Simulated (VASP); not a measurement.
# BN (P6_3/mmc) in VASP: notebook

BN is run at these levels: PBE+D3(BJ); tasks: single point.

Program: VASP 6.6.1. These are calculated values, not measurements. Logs are shortened: lines on timing, memory, paths and dates and some standing lists are left out, and cuts for length are marked.

## (1) The cell of the first run

It takes space group P6_3/mmc (No. 194, hexagonal). The conventional cell has a = 2.476 Å, b = 2.476 Å, c = 5.340 Å, α = 90.00°, β = 90.00°, γ = 120.00°. Within 1.9 Å of B (site symmetry -6m2) lie 3 N at 1.43 Å. N (site symmetry -6m2) has 3 B at 1.43 Å within 1.9 Å.

## (2) Single point, PBE+D3(BJ)

Contents of INCAR:

```
SYSTEM = BN
PREC = Accurate ; ENCUT = 600
EDIFF = 1E-6 ; ISMEAR = 0
SIGMA = 0.02 ; LREAL = .FALSE.
LASPH = .TRUE. ; NELM = 120
ALGO = Normal ; ISIF = 2
LWAVE = .FALSE. ; LCHARG = .FALSE.
GGA = PE ; IVDW = 12
NBANDS = 16 ; GGA_COMPAT = .FALSE.
```

Contents of KPOINTS:

```
regular mesh
0
G
  18 18 6
  0 0 0
```

Contents of POSCAR:

```
BN
1.0
    2.4756703129      0.0000000000      0.0000000000
   -1.2378351564      2.1439933824      0.0000000000
    0.0000000000      0.0000000000      5.3399715757
B N
2 2
Direct
    0.3333333333      0.6666666667      0.2500000000
    0.6666666667      0.3333333333      0.7500000000
    0.3333333333      0.6666666667      0.7500000000
    0.6666666667      0.3333333333      0.2500000000
```

Potentials or basis: VASP PAW PBE potentials, release 64 (B, N).

Started as:

```sh
$ cat potpaw_PBE.64/B/POTCAR potpaw_PBE.64/N/POTCAR > POTCAR
$ mpirun -np 1 vasp_std > vasp.out
```

OUTCAR:

```text
SYSTEM = BN
   PREC = Accurate
   ENCUT = 600
   EDIFF = 1E-6
   ISMEAR = 0
   LREAL = .FALSE.
   LASPH = .TRUE.
   NELM = 120
   ISIF = 2
   GGA = PE
   IVDW = 12
 IVDW          = 12

 ion  position               nearest neighbor table
   1  0.333  0.667  0.250-   4 1.43   4 1.43   4 1.43
   2  0.667  0.333  0.750-   3 1.43   3 1.43   3 1.43
   3  0.333  0.667  0.750-   2 1.43   2 1.43   2 1.43
   4  0.667  0.333  0.250-   1 1.43   1 1.43   1 1.43

  LATTYP: Found a hexagonal cell.
 ALAT       =     2.4756703129
 C/A-ratio  =     2.1569800906

  Lattice vectors:

 A1 = (   2.4756703129,   0.0000000000,   0.0000000000)
 A2 = (  -1.2378351564,   2.1439933824,   0.0000000000)
 A3 = (   0.0000000000,   0.0000000000,   5.3399715757)

Analysis of symmetry for initial positions (statically):
=====================================================================
 Subroutine PRICEL returns:
 Original cell was already a primitive cell.

 Routine SETGRP: Setting up the symmetry group for a
 hexagonal supercell.

 Subroutine GETGRP returns: Found 24 space group operations
 (whereof 12 operations were pure point group operations)
 out of a pool of 24 trial point group operations.

The static configuration has the point symmetry D_3d.
 The point group associated with its full space group is D_6h.

Analysis of symmetry for dynamics (positions and initial velocities):
=====================================================================
 Subroutine PRICEL returns:
 Original cell was already a primitive cell.

 Routine SETGRP: Setting up the symmetry group for a
 hexagonal supercell.

 Subroutine GETGRP returns: Found 24 space group operations
 (whereof 12 operations were pure point group operations)
 out of a pool of 24 trial point group operations.

The dynamic configuration has the point symmetry D_3d.
 The point group associated with its full space group is D_6h.

 Subroutine INISYM returns: Found 24 space group operations
 (whereof 12 operations are pure point group operations),
 and found     1 'primitive' translations

----------------------------------------------------------------------------------------

                                     Primitive cell

  volume of cell :      28.3436

  direct lattice vectors                    reciprocal lattice vectors
     2.475670313  0.000000000  0.000000000     0.403931006  0.233209675  0.000000000
    -1.237835156  2.143993382  0.000000000     0.000000000  0.466419350  0.000000000
[... 94 lines left out ...]
   NFREE  =      0    steps in history (QN), initial steepest desc. (CG)
   ISIF   =      2    stress and relaxation
   ISYM   =      2    0-nonsym 1-usesym 2-fastsym
   POTIM  = 0.5000    time-step for ionic-motion
   TEBEG  =    0.0;   TEEND  =   0.0 temperature during run
   PSTRESS=    0.0 pullay stress
   NELECT =      16.0000    total number of electrons
   NUPDOWN=      -1.0000    fix difference up-down
   EMIN   =  10.00;   EMAX   =-10.00  energy-range for DOS
   EFERMI =   0.00;   METHOD = LEGACY
   ISMEAR =     0;   SIGMA  =   0.02  broadening in eV -4-tet -1-fermi 0-gaus
   EFERMI_NEDOS =   21; number of points for ismear=-14 and -15
   IALGO  =     38    algorithm
   IMIX   =      4    mixing-type and parameters
     AMIX     =   0.40;   BMIX     =  1.00
     AMIX_MAG =   1.60;   BMIX_MAG =  1.00
  volume/ion in A,a.u.               =       7.09        47.82
  Fermi-wavevector in a.u.,A,eV,Ry     =   1.352996  2.556791 24.906790  1.830597
  Thomas-Fermi vector in A             =   2.480288
   LORBIT       =      0    0 simple, 1 ext, 2 COOP (PROOUT), +10 PAW based schemes
   GGA     = PE    functional components
   LHFCALC =     F    Hartree Fock is set to
   AEXX    =    0.0000 exact exchange contribution
   IVDW    =    12    specifies the selected vdW correction
   LEPSILON=     F    determine dielectric tensor
   LRPA    =     F    only Hartree local field effects (RPA)
 non-spin polarized calculation
 Gauss-broadening in eV      SIGMA  =   0.02
  energy-cutoff  :      600.00
  volume of cell :       28.34
 maximum number of plane-waves:       968
 NGX is ok and might be reduce to    20

 number of electron      15.9999997 magnetization

 Free energy of the ion-electron system (eV)
  ---------------------------------------------------
  ext. energy  EPLUGINS =         0.00000000
  ---------------------------------------------------
  free energy    TOTEN  =       -34.66171450 eV

  energy without entropy =      -34.66171450  energy(sigma->0) =      -34.66171450

 E-fermi :   4.9148     XC(G=0): -11.5761

 val. band max:        4.7361104077   @ k =   0.2778   0.2222   0.0000
 cond. band min:       8.6960926143   @ k =   0.5000   0.0000   0.3333
 fundamental gap:      3.9599822065
 Fermi energy:         4.9148302975

 k-point     1 :       0.0000    0.0000    0.0000
  band No.  band energies     occupation
      1     -14.0789      2.00000
      2     -12.8147      2.00000
      3      -3.2571      2.00000
      4       2.1048      2.00000
      5       3.0524      2.00000
      6       3.0524      2.00000
[... 433 lines left out ...]
      3      -4.3429      2.00000
      4      -3.9829      2.00000
      5      -0.5425      2.00000
      6      -0.1275      2.00000
[... 8 lines left out ...]
     15      20.4507      0.00000
     16      25.3030      0.00000

 [... further k-points ...]

------------------------ aborting loop because EDIFF is reached ----------------------------------------

 Edisp (eV)   -0.74082

 E8    (eV) :    -0.2206

  FORCE on cell =-STRESS in cart. coord.  units (eV):
  Direction    XX          YY          ZZ          XY          YZ          ZX
  --------------------------------------------------------------------------------------
  -------------------------------------------------------------------------------------
  Total       3.26193     3.26193     3.26887     0.00000     0.00000    -0.00000
  in kB     184.38688   184.38688   184.77903     0.00000     0.00000    -0.00000
  external pressure =      184.52 kB  Pullay stress =        0.00 kB

 VOLUME and BASIS-vectors are now :
 -----------------------------------------------------------------------------
  energy-cutoff  :      600.00
  volume of cell :       28.34
      direct lattice vectors                 reciprocal lattice vectors
     2.475670313  0.000000000  0.000000000     0.403931006  0.233209675  0.000000000
    -1.237835156  2.143993382  0.000000000     0.000000000  0.466419350  0.000000000
     0.000000000  0.000000000  5.339971576     0.000000000  0.000000000  0.187266914

 POSITION                                       TOTAL-FORCE (eV/Angst)
 -----------------------------------------------------------------------------------
     -0.00000      1.42933      1.33499         0.000000      0.000000      0.000000
      1.23784      0.71466      4.00498        -0.000000     -0.000000      0.000000
     -0.00000      1.42933      4.00498         0.000000      0.000000      0.000000
      1.23784      0.71466      1.33499        -0.000000     -0.000000      0.000000
 -----------------------------------------------------------------------------------
    total drift:                                0.000000     -0.000000      0.000000

  FREE ENERGIE OF THE ION-ELECTRON SYSTEM (eV)
  ---------------------------------------------------
  free  energy   TOTEN  =       -35.4025370546 eV

  energy  without entropy=      -35.4025370546  energy(sigma->0) =      -35.40253705
```

Wall time 74 s (1 thread of Intel Xeon (Emerald Rapids), shared host); peak memory 0.2 GiB.

What came out:

| Property | Result |
| --- | --- |
| Free energy | -35.4025 eV |
| Pressure | 18.5 GPa |
| Band gap on the k mesh | 3.96 eV (least direct gap 4.35 eV) |
| Dispersion energy per atom | -0.185 eV |

Levels at points of the mesh, in eV from the valence-band top:
```csv
k point,band 4,band 5,band 6,band 7,band 8,band 9,band 10,band 11,band 12,band 13
"(0.00, 0.00, 0.00)",-2.63,-1.68,-1.68,-1.43,-1.43,7.22,11.26,11.26,11.85,11.85
"(0.50, 0.00, 0.00)",-9.17,-4.66,-4.27,-2.86,-0.35,4.11,7.01,9.54,10.09,14.16
"(0.00, 0.00, 0.50)",-5.68,-1.56,-1.56,-1.56,-1.56,10.61,10.61,11.54,11.54,11.54
"(0.50, 0.00, 0.50)",-9.41,-4.47,-4.47,-1.26,-1.26,4.52,4.52,10.09,10.09,15.17
```

Caveat: the cell stands under pressure. A k mesh can miss the band edges.

## (3) Single point, PBE+D3(BJ)

This run uses another cell than the first one, of 6.81 Å³/atom.

Contents of INCAR:

```
SYSTEM = BN
PREC = Accurate
ENCUT = 600
EDIFF = 1E-6
ISMEAR = 0
SIGMA = 0.02
LREAL = .FALSE.
LASPH = .TRUE.
NELM = 120
ALGO = Normal
ISIF = 2
LWAVE = .FALSE.
LCHARG = .FALSE.
GGA = PE
IVDW = 12
NBANDS = 16
GGA_COMPAT = .FALSE.
```

KPOINTS is that of step 2.

Contents of POSCAR:

```
BN
1.0
    2.4682547530      0.0000000000      0.0000000000
   -1.2341273765      2.1375713191      0.0000000000
    0.0000000000      0.0000000000      5.1662345305
B N
2 2
Direct
    0.3333333333      0.6666666667      0.2500000000
    0.6666666667      0.3333333333      0.7500000000
    0.3333333333      0.6666666667      0.7500000000
    0.6666666667      0.3333333333      0.2500000000
```

Potentials or basis: VASP PAW PBE potentials, release 64 (B, N).

Started as:

```sh
$ cat potpaw_PBE.64/B/POTCAR potpaw_PBE.64/N/POTCAR > POTCAR
$ mpirun -np 1 vasp_std > vasp.out
```

OUTCAR:

```text
SYSTEM = BN
   PREC = Accurate
   ENCUT = 600
   EDIFF = 1E-6
   ISMEAR = 0
   LREAL = .FALSE.
   LASPH = .TRUE.
   NELM = 120
   ISIF = 2
   GGA = PE
   IVDW = 12
 IVDW          = 12

 ion  position               nearest neighbor table
   1  0.333  0.667  0.250-   4 1.43   4 1.43   4 1.43
   2  0.667  0.333  0.750-   3 1.43   3 1.43   3 1.43
   3  0.333  0.667  0.750-   2 1.43   2 1.43   2 1.43
   4  0.667  0.333  0.250-   1 1.43   1 1.43   1 1.43

  LATTYP: Found a hexagonal cell.
 ALAT       =     2.4682547530
 C/A-ratio  =     2.0930718453

  Lattice vectors:

 A1 = (   2.4682547530,   0.0000000000,   0.0000000000)
 A2 = (  -1.2341273765,   2.1375713191,   0.0000000000)
 A3 = (   0.0000000000,   0.0000000000,   5.1662345305)

Analysis of symmetry for initial positions (statically):
=====================================================================
 Subroutine PRICEL returns:
 Original cell was already a primitive cell.

 Routine SETGRP: Setting up the symmetry group for a
 hexagonal supercell.

 Subroutine GETGRP returns: Found 24 space group operations
 (whereof 12 operations were pure point group operations)
[... 175 lines left out ...]
 fundamental gap:      3.8941424903
 Fermi energy:         5.4108479499

 k-point     1 :       0.0000    0.0000    0.0000
  band No.  band energies     occupation
      1     -13.8811      2.00000
      2     -12.3542      2.00000
      3      -3.1672      2.00000
      4       2.8866      2.00000
      5       3.4201      2.00000
      6       3.4201      2.00000
[... 433 lines left out ...]
      3      -4.0205      2.00000
      4      -3.5819      2.00000
      5      -0.2206      2.00000
      6       0.2995      2.00000
[... 8 lines left out ...]
     15      21.1655      0.00000
     16      25.9543      0.00000

 [... further k-points ...]

------------------------ aborting loop because EDIFF is reached ----------------------------------------

 Edisp (eV)   -0.77072

 E8    (eV) :    -0.2297

  FORCE on cell =-STRESS in cart. coord.  units (eV):
  Direction    XX          YY          ZZ          XY          YZ          ZX
  --------------------------------------------------------------------------------------
  -------------------------------------------------------------------------------------
  Total       4.19756     4.19756     4.20702     0.00000     0.00000     0.00000
  in kB     246.73068   246.73068   247.28677     0.00000     0.00000     0.00000
  external pressure =      246.92 kB  Pullay stress =        0.00 kB

 VOLUME and BASIS-vectors are now :
 -----------------------------------------------------------------------------
  energy-cutoff  :      600.00
  volume of cell :       27.26
      direct lattice vectors                 reciprocal lattice vectors
     2.468254753  0.000000000  0.000000000     0.405144566  0.233910324  0.000000000
    -1.234127377  2.137571319  0.000000000     0.000000000  0.467820648  0.000000000
     0.000000000  0.000000000  5.166234530     0.000000000  0.000000000  0.193564577

 POSITION                                       TOTAL-FORCE (eV/Angst)
 -----------------------------------------------------------------------------------
     -0.00000      1.42505      1.29156         0.000000     -0.000000      0.000000
      1.23413      0.71252      3.87468        -0.000000      0.000000      0.000000
     -0.00000      1.42505      3.87468        -0.000000      0.000000      0.000000
      1.23413      0.71252      1.29156         0.000000     -0.000000      0.000000
 -----------------------------------------------------------------------------------
    total drift:                               -0.000000      0.000000      0.000000

  FREE ENERGIE OF THE ION-ELECTRON SYSTEM (eV)
  ---------------------------------------------------
  free  energy   TOTEN  =       -35.2543968645 eV

  energy  without entropy=      -35.2543968645  energy(sigma->0) =      -35.25439686
```

OSZICAR:

```text
N       E                     dE             d eps       ncg     rms          rms(c)
DAV:   1     0.511799204022E+02    0.51180E+02   -0.90102E+03  4752   0.107E+03
DAV:   2    -0.349596816779E+02   -0.86140E+02   -0.78294E+02  6712   0.261E+02
DAV:   3    -0.378996644683E+02   -0.29400E+01   -0.29275E+01  5768   0.450E+01
DAV:   4    -0.379102030528E+02   -0.10539E-01   -0.10538E-01  5856   0.292E+00
DAV:   5    -0.379102517120E+02   -0.48659E-04   -0.48658E-04  5800   0.190E-01    0.116E+01
DAV:   6    -0.348064671736E+02    0.31038E+01   -0.42844E+00  6136   0.183E+01    0.523E+00
DAV:   7    -0.345403675513E+02    0.26610E+00   -0.65578E-01  6216   0.628E+00    0.320E+00
DAV:   8    -0.344872000842E+02    0.53167E-01   -0.14975E-01  6112   0.288E+00    0.421E-01
DAV:   9    -0.344831920923E+02    0.40080E-02   -0.10609E-02  5744   0.101E+00    0.205E-01
DAV:  10    -0.344836456129E+02   -0.45352E-03   -0.85721E-04  5608   0.247E-01    0.302E-02
DAV:  11    -0.344836724381E+02   -0.26825E-04   -0.63316E-05  6144   0.699E-02    0.204E-02
DAV:  12    -0.344836766787E+02   -0.42406E-05   -0.12287E-05  5320   0.294E-02    0.219E-03
DAV:  13    -0.344836767303E+02   -0.51586E-07   -0.25208E-07  4160   0.423E-03
   1 F= -.35254397E+02 E0= -.35254397E+02  d E =-.870733E-46
```

It took 59 s on 1 thread of Intel Xeon 8481C, shared host; peak memory 0.2 GiB.

Results:

```
Free energy                : -35.2544 eV
Pressure                   : 24.7 GPa
Band gap on the k mesh     : 3.89 eV (least direct gap 4.44 eV)
Dispersion energy per atom : -0.193 eV
```

Caveat: the cell stands under pressure. A k mesh can miss the band edges.

## (4) Single point, PBE+D3(BJ)

This run uses another cell than the first one, of 7.44 Å³/atom.

Contents of INCAR:

```
SYSTEM = BN
PREC = Accurate
ENCUT = 600
EDIFF = 1E-6
ISMEAR = 0
SIGMA = 0.02
LREAL = .False.
LASPH = .True.
NELM = 120
ALGO = Normal
ISIF = 2
LWAVE = .False.
LCHARG = .True.
GGA = PE
IVDW = 12
LELF = .True.
LVHAR = .True.
NBANDS = 16
GGA_COMPAT = .False.
```

Contents of KPOINTS:

```
regular mesh
0
Gamma
  12 12 4
  0 0 0
```

Contents of POSCAR:

```
BN
1.0
    2.4842421377      0.0000000000      0.0000000000
   -1.2421210688      2.1514168004      0.0000000000
    0.0000000000      0.0000000000      5.5668136402
B N
2 2
Direct
    0.3333333333      0.6666666667      0.2500000000
    0.6666666667      0.3333333333      0.7500000000
    0.3333333333      0.6666666667      0.7500000000
    0.6666666667      0.3333333333      0.2500000000
```

Started as:

```sh
$ cat potpaw_PBE.64/B/POTCAR potpaw_PBE.64/N/POTCAR > POTCAR
$ mpirun -np 1 vasp_std > vasp.out
```

It used 28 s of CPU time on 1 thread of Intel(R) Xeon(R) Processor (Emerald Rapids), on a shared host.

It converged, with:

| Property | Result |
| --- | --- |
| Free energy | -35.5393 eV |
| Pressure | 12.2 GPa |
| Band gap on the k mesh | 4.02 eV (least direct gap 4.34 eV) |
| Dispersion energy per atom | -0.176 eV |

Levels at points of the mesh, in eV from the valence-band top:
```
           k point  band 6  band 7  band 8  band 9  band 10  band 11
(0.00, 0.00, 0.00)   -1.53   -1.35   -1.35    6.75    11.39    11.39
(0.50, 0.00, 0.00)   -4.17   -2.45   -0.24    4.10     6.69     9.70
(0.00, 0.00, 0.50)   -1.44   -1.44   -1.44   10.01    10.01    11.60
(0.50, 0.00, 0.50)   -4.31   -1.13   -1.13    4.60     4.60    10.11
```

Caveat: the cell stands under pressure. A k mesh can miss the band edges.

## (5) Overview

```tsv
cell	k mesh	gap on the mesh (eV)	pressure (GPa)
a = 2.476, b = 2.476, c = 5.340 Å, angles 90.0, 90.0, 120.0°, 4 atoms	18 × 18 × 6	3.96	18.5
a = 2.468, b = 2.468, c = 5.166 Å, angles 90.0, 90.0, 120.0°, 4 atoms	18 × 18 × 6	3.89	24.7
a = 2.484, b = 2.484, c = 5.567 Å, angles 90.0, 90.0, 120.0°, 4 atoms	12 × 12 × 4	4.02	12.2
```

Alike in all rows: task single point; level PBE+D3(BJ); potentials or basis VASP PAW PBE potentials, release 64 (B, N); no spin polarisation; cutoff (eV) 600; smearing gaussian 0.02 eV.

Caveats: the cell stands under pressure.

Absolute energies hang on the potentials; compare differences alone.
